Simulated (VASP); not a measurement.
Set up this calculation in VASP 6.6.1, as the native input.

```yaml
Task: relaxation of cell and atoms
Functional: PBE
Potentials_or_basis: VASP PAW PBE potentials, release 64 (Al, Rh_pv)
Cutoff: 600 eV
k_mesh: 12 × 12 × 8
Occupations: gaussian, width 0.1 eV
Spin: no spin polarisation
Dipole_correction: no
Further_INCAR_settings: ALGO = Fast; EDIFF = 1e-06; IBRION = 2; EDIFFG = -0.01; NSW = 100; ISIF = 3
```

The structure of Al3Rh2 lies in POSCAR:

```
Al3Rh2
1.0
    4.1341671611      0.0000000000      0.0000000000
   -2.0670835806      3.5802937850      0.0000000000
    0.0000000000      0.0000000000      5.2729604481
Al Rh
3 2
Direct
    0.0000000000      0.0000000000      0.7393757039
    0.0000000000      0.0000000000      0.2606242961
    0.6666666667      0.3333333333      0.0000000000
    0.6666666667      0.3333333333      0.5000000000
    0.3333333333      0.6666666667      0.0000000000
```

The cell was generated, and may not be a known phase.

The input as run:

INCAR

```
  PREC = Accurate
  ENCUT = 600
  EDIFF = 1E-6
  ISMEAR = 0
  SIGMA = 0.1
  LREAL = F
  LASPH = T
  NELM = 60
  ALGO = Fast
  ISIF = 3
  LWAVE = F
  LCHARG = F
  GGA = PE
  IBRION = 2
  NSW = 100
  EDIFFG = -0.01
```

KPOINTS

```
Automatic mesh
0
Gamma
  12 12 8
```

Potentials or basis: VASP PAW PBE potentials, release 64 (Al, Rh_pv).

The run is started by

```console
$ cat potpaw_PBE.64/Al/POTCAR potpaw_PBE.64/Rh_pv/POTCAR > POTCAR
$ mpirun -np 1 vasp_std > vasp.out
```

Results of the run:

```json
{
  "Relaxed volume": "15.62 Å³/atom",
  "Relaxed cell": "a = 4.140 Å, b = 4.140 Å, c = 5.261 Å, α = 90.00°, β = 90.00°, γ = 120.00°",
  "Space group after relaxing (to 0.1 Å)": "P-6m2 (No. 187)",
  "Energy gained by relaxing": "0.1 meV/atom",
  "Ionic steps": "8",
  "Pressure after relaxing": "0.0 GPa",
  "Largest force after relaxing": "0.003 eV/Å",
  "Band gap on the k mesh": "zero (an odd number of electrons rules out a gap without spin polarisation)"
}
```

Wall time 6.2 min on 1 thread of Intel(R) Xeon(R) 6975P-C (Granite Rapids), with other jobs on the host, peak memory 0.36 GiB.
